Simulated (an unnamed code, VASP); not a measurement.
**One calculation of SnH2, two programs**

```
Sn H
1.0
    -1.99516    1.99516    5.93910
     1.99516   -1.99516    5.93910
     1.99516    1.99516   -5.93910
Sn H
2 4
Direct
  0.75000 0.25000 0.50000
  0.00000 0.00000 0.00000
  0.54776 0.04776 0.50000
  0.79776 0.79776 0.00000
  0.20224 0.20224 0.00000
  0.95224 0.45224 0.50000
```

Alike in both runs: task single point; functional r2SCAN; dispersion rVV10; k mesh 10 × 10 × 10; occupations fermi-dirac, width 0.03 eV; no spin polarisation.

|  | VASP | unnamed code |
| --- | --- | --- |
| version | VASP 6.6.1 | unnamed code |
| potentials or method | VASP PAW PBE potentials, release 64 (Sn_d, H) | plane waves, PAW |
| plane-wave cutoff (eV) | 520 | 500 |
| valence electrons in the cell | 32 | 32 |

```csv
,VASP,unnamed code,unnamed code less VASP
pressure (GPa),0.0,0.1,+0.06
"traceless stress, the component that is largest in VASP (GPa)",-0.25,-0.25,-0.005
```

VASP's potentials were made for PBE, not for r2SCAN.

Run times:

- unnamed code: 22 s of wall time on 2 threads of an Arm Neoverse V1, started by `dft run input.yaml --threads 2 --pin off --max-ram 2211MiB --backend cpu --events-out ev --progress --plain --runs-dir out`.

Each run was timed once on a shared host, so it is rough. A time includes anything else that the run computed. The unnamed code was a development build. These times show the scale of the cost.
